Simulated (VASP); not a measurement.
## Mg: single point with PBEsol

Mg:

```
Mg
1.0
     0.00000    2.24426    2.21059
     2.24426    0.00000    2.21059
     2.24426    2.24426    0.00000
Mg
1
Direct
  0.00000 0.00000 0.00000
```

This cell differs from its parent crystal: strain +0.000 along x and y, -0.015 along z.

| Quantity | Value |
| --- | --- |
| Program | VASP 6.6.1 |
| Task | single point |
| Functional | PBEsol |
| Potentials or basis | VASP PAW PBE potentials, release 64 (Mg) |
| Cutoff | 520 eV |
| k mesh | 18 × 18 × 18 |
| Occupations | gaussian, width 0.15 eV |
| Spin | no spin polarisation |

| Quantity | Value |
| --- | --- |
| Pressure | 0.7 GPa |
| Band gap on the k mesh | zero (bands 1 and 2 overlap by 2.50 eV) |

Stress tensor (GPa, compression positive):
```
0.61 0.00 0.00
0.00 0.61 0.00
0.00 0.00 0.77
```

Levels at points of the mesh, in eV from the Fermi level:
```tsv
k point	band 1	band 2	band 3	band 4	band 5
(0.00, 0.00, 0.00)	-7.02	12.53	12.53	12.64	14.64
(0.50, 0.00, 0.00)	-1.73	-1.25	11.30	11.58	12.26
(0.50, 0.50, 0.00)	-0.07	1.00	6.07	6.97	6.97
(0.50, 0.00, 0.50)	-0.27	0.77	6.23	7.18	7.23
```

It took 19 s on 1 thread of Intel Xeon 8481C, with other jobs on the host, peak memory 0.2 GiB.

Caveat: the cell differs from its parent crystal (strain +0.000 along x and y, -0.015 along z); the PAW data sets were made with another functional, which shifts forces and pressure a little.
